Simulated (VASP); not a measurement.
# WC in VASP: a series of runs, part 2 of 2

VASP 6.6.1.

## Step 4: Single point, PBE

Input file INCAR:

```
PREC     = Accurate       # precision mode
ENCUT    = 520            # plane-wave cutoff, eV
EDIFF    = 1E-6           # SCF threshold, eV
ISMEAR   = -1             # smearing method
SIGMA    = 0.1            # smearing width, eV
LREAL    = Auto         
LASPH    = T              # aspherical terms in the spheres
NELM     = 100            # most SCF steps
ALGO     = Normal         # electronic algorithm
ISIF     = 2              # what is computed and relaxed
LWAVE    = F              # write WAVECAR
LCHARG   = F              # write CHGCAR
GGA      = PE             # functional
NBANDS   = 86             # bands
```

Input file KPOINTS:

```
regular mesh
0
Gamma
  2 2 1
```

Input file POSCAR:

```
WC
1.0
    5.7763200000      0.0000000000      0.0000000000
   -2.8881600000      5.0024400000      0.0000000000
    0.0000000000      0.0000000000     16.2384600000
W C
8 8
Direct
    0.0000000000      0.0000000000      0.0615821944
   -0.0030193854     -0.0047576783      0.2386310032
   -0.0000054614      0.4999960020      0.0615821944
    0.0012592289      0.5006556800      0.2396101601
    0.5000069248      0.0000000000      0.0615821944
    0.4965220744     -0.0048576295      0.2395608943
    0.5000014634      0.4999960020      0.0615821944
    0.4943733648      0.4972573384      0.2392098758
    0.3410287707      0.1651194217      0.1462823445
    0.3334677198      0.1731954806      0.3091918815
    0.3371222003      0.6581788087      0.1411771806
    0.3286755287      0.6517419499      0.3106329048
    0.8345359715      0.1640999192      0.1421255464
    0.8284551841      0.1651993827      0.3078986554
    0.8382914813      0.6629964577      0.1432832916
    0.8240982701      0.6630364382      0.3099370260
```

Potentials or basis: VASP PAW PBE potentials, release 64 (W_sv, C).

The run is started by

```
> cat potpaw_PBE.64/W_sv/POTCAR potpaw_PBE.64/C/POTCAR > POTCAR
> mpirun -np 1 vasp_std > vasp.out
```

OUTCAR:

```text
PREC = Accurate
   ENCUT = 520
   EDIFF = 1E-6
   ISMEAR = -1
   LREAL = Auto
   LASPH = T
   NELM = 100
   ISIF = 2
   GGA = PE

 ion  position               nearest neighbor table
   1  0.000  0.000  0.062-  13 2.10  15 2.15   9 2.19   2 2.88   5 2.89   7 2.89   3 2.89   3 2.89
                             7 2.89   5 2.89
   2  0.997  0.995  0.239-  16 2.03  14 2.03  10 2.04  15 2.27  13 2.28   9 2.28   4 2.87   1 2.88
                             6 2.89   8 2.89   8 2.89   6 2.89   4 2.91
   3  1.000  0.500  0.062-  15 2.10  11 2.13  13 2.13   5 2.89   7 2.89   1 2.89   1 2.89   7 2.89
                             5 2.89   4 2.89
   4  0.001  0.501  0.240-  12 2.00  14 2.01  16 2.05  15 2.26  13 2.31  11 2.32   8 2.86   6 2.86
[... 572 lines left out ...]
  in kB       31.9681809     28.8157129     -1.4178961     -2.2988919      3.1354439     -0.9090436
  external PRESSURE =      19.7886659 kB  Pullay stress =       0.0000000 kB

 VOLUME and BASIS-vectors are now :
 -----------------------------------------------------------------------------
  energy-cutoff  :      520.00
  volume of cell :      469.22
      direct lattice vectors                 reciprocal lattice vectors
     5.776320000  0.000000000  0.000000000     0.173120603  0.099951224  0.000000000
    -2.888160000  5.002440000  0.000000000     0.000000000  0.199902448  0.000000000
     0.000000000  0.000000000 16.238460000     0.000000000  0.000000000  0.061582194

 POSITION                                       TOTAL-FORCE (eV/Angst)
 -----------------------------------------------------------------------------------
      0.00000      0.00000      1.00000         0.377506     -0.101533      0.197722
      2.88446      4.97864      3.87500         0.007917      0.230795      0.720851
      4.33222      2.50120      1.00000         0.144140     -0.148277     -0.107589
     -1.43870      2.50450      3.89090        -0.435675     -0.449314      0.354903
      2.88820      0.00000      1.00000         0.061418     -0.089107      0.139684
     -0.00606      4.97814      3.89010         0.049850     -0.018651      0.520054
[... 8 lines left out ...]
      2.92740      3.31660      2.32670        -0.396351      0.273272     -0.330204
      2.84530      3.31680      5.03290         0.515468      0.122640     -0.447611
 -----------------------------------------------------------------------------------
    total drift:                               -0.001546     -0.012484     -0.022127

  FREE ENERGIE OF THE ION-ELECTRON SYSTEM (eV)
  ---------------------------------------------------
  free  energy   TOTEN  =      -162.6519843979 eV

  energy  without entropy=     -162.3413460226  energy(sigma->0) =     -162.49666521
```

OSZICAR:

```text
N       E                     dE             d eps       ncg     rms          rms(c)
DAV:   1     0.170444839977E+04    0.17044E+04   -0.84493E+04   824   0.159E+03
DAV:   2    -0.766686824829E+02   -0.17811E+04   -0.17426E+04   792   0.478E+02
DAV:   3    -0.183834262038E+03   -0.10717E+03   -0.10366E+03   840   0.114E+02
[... 21 lines left out ...]
DAV:  25    -0.162651965764E+03   -0.27756E-04   -0.13300E-06   488   0.488E-03    0.186E-03
DAV:  26    -0.162651977818E+03   -0.12054E-04   -0.85197E-07   422   0.308E-03    0.925E-04
DAV:  27    -0.162651982191E+03   -0.43726E-05   -0.33412E-07   458   0.194E-03    0.743E-04
DAV:  28    -0.162651984023E+03   -0.18323E-05   -0.11485E-07   414   0.112E-03    0.554E-04
DAV:  29    -0.162651984398E+03   -0.37497E-06   -0.33754E-08   362   0.635E-04
   1 F= -.16265198E+03 E0= -.16249667E+03  d E =-.310638E+00
```

Run time: 5 min. Hardware: 1 thread of AMD EPYC 9R45 (Zen 5), shared host; peak memory 0.59 GiB.

What came out:

```
Free energy            : -162.6520 eV
Largest force          : 1.202 eV/Å
Band gap on the k mesh : zero (bands 72 and 73 overlap by 0.24 eV)
```

Forces in eV/Å, atoms in the order of the input:
```
W    0.378 -0.102  0.198
W    0.008  0.231  0.721
W    0.144 -0.148 -0.108
W   -0.436 -0.449  0.355
W    0.061 -0.089  0.140
W    0.050 -0.019  0.520
W    0.508 -0.369  0.004
W    1.002  0.112 -0.094
C   -0.576 -0.152 -1.045
C    0.071 -0.909 -0.097
C   -0.719  0.616  0.233
C   -0.621  0.882 -0.237
C   -0.092  0.025  0.194
C    0.103 -0.026 -0.007
C   -0.396  0.273 -0.330
C    0.515  0.123 -0.448
```

Caveat: the k points lie up to 0.63 Å⁻¹ apart; there is no dipole correction, which matters where the two faces differ; spin-orbit coupling is left out, which moves the levels of the heavy elements.

## Step 5: Single point, PBE

Input file INCAR:

```
PREC = Accurate ; ENCUT = 520
EDIFF = 1E-6 ; ISMEAR = -1
SIGMA = 0.1 ; LREAL = Auto
LASPH = T ; NELM = 60
ALGO = Normal ; ISIF = 2
LWAVE = F ; LCHARG = T
GGA = PE ; LELF = T
LVHAR = T ; NBANDS = 86
```

KPOINTS is that of step 4.

Input file POSCAR:

```
WC
1.0
    5.7763200000      0.0000000000      0.0000000000
   -2.8881600000      5.0024400000      0.0000000000
    0.0000000000      0.0000000000     16.2384600000
W C
8 8
Direct
    0.0000000000      0.0000000000      0.0615821944
    0.0038570529      0.0012393952      0.2425661054
   -0.0000054614      0.4999960020      0.0615821944
   -0.0064218425      0.4920798650      0.2369559675
    0.5000069248      0.0000000000      0.0615821944
    0.4861658606     -0.0127937566      0.2377011121
    0.5000014634      0.4999960020      0.0615821944
    0.5028129632      0.5061729876      0.2423567259
    0.3328331446      0.1695372658      0.1448105301
    0.3474385524      0.1731954806      0.3105528480
    0.3341380159      0.6549803696      0.1410540162
    0.3232194486      0.6478238620      0.3103927343
    0.8277335747      0.1638600363      0.1412018135
    0.8240948764      0.1589024556      0.3100601904
    0.8340535390      0.6742909460      0.1420331731
    0.8369796859      0.6627965553      0.3109531323
```

The run is started by

```
> cat potpaw_PBE.64/W_sv/POTCAR potpaw_PBE.64/C/POTCAR > POTCAR
> mpirun -np 1 vasp_std > vasp.out
```

Run time: 5.2 min. Hardware: 1 thread of AMD EPYC 9R45 (Zen 5), shared host; peak memory 0.6 GiB.

The run converged. Its results:

| Item | Value |
| --- | --- |
| Free energy | -162.5265 eV |
| Largest force | 2.123 eV/Å |
| Band gap on the k mesh | zero (bands 72 and 73 overlap by 0.35 eV) |

Forces in eV/Å, atoms in the order of the input:
```
W    0.154  0.173  0.188
W   -0.752 -0.214 -0.369
W   -0.203 -0.094 -0.390
W    0.031  0.184  1.568
W   -0.302 -0.122 -0.142
W    1.256  1.018  1.375
W    0.323 -0.248  0.004
W    0.390 -1.023 -1.053
C    0.071 -0.303 -0.519
C   -0.280 -0.662 -0.157
C   -0.773  0.765  0.305
C   -0.687  0.761 -0.313
C    0.225  0.040  0.500
C   -0.059  0.029 -0.795
C    0.329 -0.401  0.151
C    0.277  0.099 -0.355
```

Levels at points of the mesh, in eV from the Fermi level:
```tsv
k point	band 70	band 71	band 72	band 73	band 74	band 75	band 76	band 77
(0.00, 0.00, 0.00)	0.14	0.17	0.26	0.32	1.03	1.41	1.49	1.57
(0.50, 0.00, 0.00)	-1.24	-0.61	-0.53	-0.09	-0.05	1.05	1.07	1.34
(0.00, 0.50, 0.00)	-1.16	-0.64	-0.54	-0.08	-0.02	1.06	1.09	1.35
(0.50, 0.50, 0.00)	-1.17	-0.68	-0.50	-0.03	0.13	1.04	1.10	1.34
```

Caveat: the k points lie up to 0.63 Å⁻¹ apart; there is no dipole correction, which matters where the two faces differ; spin-orbit coupling is left out, which moves the levels of the heavy elements.

## Step 6: The runs side by side

```tsv
cell	gap on the mesh (eV)	largest force (eV/Å)
as given, atomic positions A	none	0.17
as given, atomic positions B	none	1.78
as given, atomic positions C	none	1.20
as given, atomic positions D	none	2.12
```

Alike in all rows: task single point; level PBE; potentials or basis VASP PAW PBE potentials, release 64 (W_sv, C); no spin polarisation; k mesh 2 × 2 × 1; cutoff (eV) 520; smearing fermi-dirac 0.1 eV.

Caveats: all runs use coarse meshes; there is no dipole correction, which matters where the two faces differ; spin-orbit coupling is left out, which moves the levels of the heavy elements.

Absolute energies hang on the potentials; compare differences alone.
